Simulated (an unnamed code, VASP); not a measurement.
# CsCl in VASP and in the unnamed code

```
Cs Cl
1.0
     4.12300    0.02062    0.00000
     0.02062    4.12300    0.00000
     0.00000    0.00000    4.12300
Cs Cl
1 1
Direct
  0.00000 0.00000 0.00000
  0.50000 0.50000 0.50000
```

Change from the starting cell: xy shear strain of +1 %.

Alike in both runs: task single point; functional PBE; k mesh 6 × 6 × 6; occupations fermi-dirac, width 0.03 eV; no spin polarisation.

```csv
,VASP,unnamed code
version,VASP 6.6.1,unnamed code
potentials or method,"VASP PAW PBE potentials, release 64 (Cs_sv, Cl), cutoff 500 eV","all-electron LAPW, scalar-relativistic"
```

|  | VASP | unnamed code | unnamed code less VASP |
| --- | --- | --- | --- |
| gap on the k mesh at the Fermi level (eV) | 5.26 | 5.27 | +0.012 |
| pressure (GPa) | 1.0 | 1.0 | -0.02 |
| traceless stress, the component that is largest in VASP (GPa) | -0.08 | -0.08 | +0.003 |

The unnamed code ran all-electron here, and VASP with PAW potentials.

Spin-orbit coupling is off throughout.

Run times:

- unnamed code: 8.9 s of wall time on 1 thread of an Arm Neoverse V1, started by `dft run input.yaml --threads 1 --pin off --max-ram 2048MiB --backend cpu --events-out ev --progress --plain --runs-dir out`.

Each time is that of a single run on a shared host, so it is rough. A run may also have computed things that aren't shown. The unnamed code was a development build.
